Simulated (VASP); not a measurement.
# K4SiSb2 in VASP: notebook, part 2 of 2

VASP 6.6.1.

## (4) Single point, PBE

INCAR

```
ALGO = Normal
EDIFF = 1E-6
ENCUT = 400
GGA = PE
GGA_COMPAT = False
ISIF = 2
ISMEAR = 0
LASPH = True
LCHARG = False
LREAL = False
LWAVE = False
NBANDS = 34
NELM = 120
PREC = Accurate
SIGMA = 0.1
```

KPOINTS

```
k-points
0
Gamma
  3 2 2
```

POSCAR

```
K4SiSb2
1.0
    5.5954570000      0.5058460000      1.2787110000
    0.7982960000      7.1239920000      1.0277410000
    0.1998660000     -1.8268100000      6.5661970000
Si K Sb
1 4 2
Direct
    0.9971861355     -0.0496343249      0.8041624932
    0.2027500104      0.5533590176      0.4909976934
    0.4579492699      0.2505518027      0.8735505302
    0.7970757491      0.5465199356      0.1006586502
    0.7907611674      0.0829089262      0.3107033027
    0.6375902726      0.7543175025      0.6990553711
    0.2360093456      0.7687677892      0.0207569278
```

Potentials or basis: VASP PAW PBE potentials, release 64 (Si, K_sv, Sb).

Started as:

```bash
$ cat potpaw_PBE.64/Si/POTCAR potpaw_PBE.64/K_sv/POTCAR potpaw_PBE.64/Sb/POTCAR > POTCAR
$ mpirun -np 1 vasp_std > vasp.out
```

OUTCAR:

```text
EDIFF = 1E-6
   ENCUT = 400
   GGA = PE
   ISIF = 2
   ISMEAR = 0
   LASPH = True
   LREAL = False
   NELM = 120
   PREC = Accurate

 ion  position               nearest neighbor table
   1  0.997  0.950  0.804-   7 2.52   6 2.92   2 3.17   3 3.27   5 3.34
   2  0.203  0.553  0.491-   6 3.17   1 3.17   6 3.62   7 3.72
   3  0.458  0.251  0.874-   1 3.27   6 3.48   7 3.62   4 3.63   4 3.80   5 3.80
   4  0.797  0.547  0.101-   7 3.28   7 3.46   6 3.48   3 3.63   3 3.80
   5  0.791  0.083  0.311-   7 3.12   1 3.34   3 3.80
   6  0.638  0.754  0.699-   7 2.79   1 2.92   2 3.17   4 3.48   3 3.48   2 3.62
   7  0.236  0.769  0.021-   1 2.52   6 2.79   5 3.12   4 3.28   4 3.46   3 3.62   2 3.72

  LATTYP: Found a triclinic cell.
 ALAT       =     7.9064021181
 B/A-ratio  =     1.3334440534
 C/A-ratio  =     0.7287707523
 COS(alpha) =     0.0130728183
 COS(beta)  =     0.5402014498
 COS(gamma) =     0.6405424803

  Lattice vectors:

 A1 = (   5.3955910000,   2.3326560000,  -5.2874860000)
 A2 = (   0.5984300000,   8.9508020000,  -5.5384560000)
 A3 = (   5.5954570000,   0.5058460000,   1.2787110000)

Analysis of symmetry for initial positions (statically):
=====================================================================
 Subroutine PRICEL returns:
 Original cell was already a primitive cell.

 Routine SETGRP: Setting up the symmetry group for a
 triclinic supercell.

 Subroutine GETGRP returns: Found  1 space group operations
 (whereof  1 operations were pure point group operations)
 out of a pool of  2 trial point group operations.

The static configuration has the point symmetry C_1 .

Analysis of symmetry for dynamics (positions and initial velocities):
=====================================================================
[... 122 lines left out ...]
     AMIX     =   0.40;   BMIX     =  1.00
     AMIX_MAG =   1.60;   BMIX_MAG =  1.00
  volume/ion in A,a.u.               =      38.00       256.45
  Fermi-wavevector in a.u.,A,eV,Ry     =   0.937771  1.772130 11.965153  0.879414
  Thomas-Fermi vector in A             =   2.064915
   LORBIT       =      0    0 simple, 1 ext, 2 COOP (PROOUT), +10 PAW based schemes
   GGA     = PE    functional components
   LHFCALC =     F    Hartree Fock is set to
   AEXX    =    0.0000 exact exchange contribution
   IVDW    =     0    specifies the selected vdW correction
   LEPSILON=     F    determine dielectric tensor
   LRPA    =     F    only Hartree local field effects (RPA)
 non-spin polarized calculation
 Gauss-broadening in eV      SIGMA  =   0.10
  energy-cutoff  :      400.00
  volume of cell :      266.01
 maximum number of plane-waves:      4854
 NGX is ok and might be reduce to    40

 number of electron      50.0000003 magnetization

 Free energy of the ion-electron system (eV)
  ---------------------------------------------------
  ext. energy  EPLUGINS =         0.00000000
  ---------------------------------------------------
  free energy    TOTEN  =       -17.69500617 eV

  energy without entropy =      -17.69257356  energy(sigma->0) =      -17.69378986

 E-fermi :   2.7039     XC(G=0):  -7.5441

 val. band max:        2.5525624026   @ k =   0.3333   0.5000   0.0000
 cond. band min:       2.8595384292   @ k =   0.3333  -0.0000  -0.0000
 fundamental gap:      0.3069760266
 Fermi energy:         2.7038565612

 k-point     1 :       0.0000    0.0000    0.0000
  band No.  band energies     occupation
      1     -29.1888      2.00000
      2     -29.1613      2.00000
      3     -29.1001      2.00000
      4     -28.9818      2.00000
      5     -12.8755      2.00000
      6     -12.7997      2.00000
[... 285 lines left out ...]
     33       5.6503      0.00000
     34       5.9385      0.00000

------------------------ aborting loop because EDIFF is reached ----------------------------------------

  FORCE on cell =-STRESS in cart. coord.  units (eV):
  Direction    XX          YY          ZZ          XY          YZ          ZX
  --------------------------------------------------------------------------------------
  -------------------------------------------------------------------------------------
  Total        8.3347598      1.6479642      3.4766172     -2.8519434     -0.7045995     -1.7877096
  in kB       50.1994772      9.9255341     20.9393394    -17.1769880     -4.2437367    -10.7672076
  external PRESSURE =      27.0214502 kB  Pullay stress =       0.0000000 kB

 VOLUME and BASIS-vectors are now :
 -----------------------------------------------------------------------------
  energy-cutoff  :      400.00
  volume of cell :      266.01
      direct lattice vectors                 reciprocal lattice vectors
     5.595457000  0.505846000  1.278711000     0.182903998 -0.018932682 -0.010834689
     0.798296000  7.123992000  1.027741000    -0.021267477  0.137155576  0.038805997
     0.199866000 -1.826810000  6.566197000    -0.032290212 -0.017780609  0.148331206

 POSITION                                       TOTAL-FORCE (eV/Angst)
 -----------------------------------------------------------------------------------
      6.49911      5.80577      7.53213        -0.970289      0.399471     -0.588723
      1.67436      3.14773      4.05196         0.410204     -0.004927     -0.041996
      2.93704      0.42077      6.57899        -0.212588     -0.199993     -0.194936
      4.91641      4.11272      2.24186        -0.220753      0.087760     -0.037898
      4.55295      0.42305      3.13650        -0.301044     -0.122356      0.635160
      4.30949      4.41923      6.18067         0.641838      0.421998     -0.177213
      1.93843      5.55816      1.22818         0.652633     -0.581953      0.405607
 -----------------------------------------------------------------------------------
    total drift:                                0.000360     -0.000383     -0.000593

  FREE ENERGIE OF THE ION-ELECTRON SYSTEM (eV)
  ---------------------------------------------------
  free  energy   TOTEN  =       -17.6950061661 eV

  energy  without entropy=      -17.6925735638  energy(sigma->0) =      -17.69378986
```

It took 83 s on 1 thread of Intel Xeon 8259CL, shared host; peak memory 0.29 GiB.

Results:

- Free energy: -17.6950 eV
- Pressure: 2.7 GPa
- Largest force: 1.203 eV/Å
- Band gap on the k mesh: 0.31 eV (least direct gap 0.39 eV)

Forces on the atoms (eV/Å):
```
Si  -0.970  0.399 -0.589
K    0.410 -0.005 -0.042
K   -0.213 -0.200 -0.195
K   -0.221  0.088 -0.038
K   -0.301 -0.122  0.635
Sb   0.642  0.422 -0.177
Sb   0.653 -0.582  0.406
```

Stress tensor (GPa, compression positive):
```
 5.02 -1.72 -1.08
-1.72  0.99 -0.42
-1.08 -0.42  2.09
```

Caveat: the k points lie up to 0.48 Å⁻¹ apart; spin-orbit coupling is left out, which moves the levels of the heavy elements.

## (5) Summary

| cell | gap on the mesh (eV) | pressure (GPa) | largest force (eV/Å) |
| --- | --- | --- | --- |
| as given, atomic positions A | 0.13 | 1.2 | 1.30 |
| as given, atomic positions B | 0.20 | 1.7 | 0.83 |
| as given, atomic positions C | 0.31 | 2.7 | 1.20 |

Alike in all rows: task single point; level PBE; potentials or basis VASP PAW PBE potentials, release 64 (Si, K_sv, Sb); no spin polarisation; k mesh 3 × 2 × 2; cutoff (eV) 400; smearing gaussian 0.1 eV.

Caveats: all runs use coarse meshes; spin-orbit coupling is left out, which moves the levels of the heavy elements.

Total energies depend on the potentials used, so only differences within one code and one set of settings carry meaning.
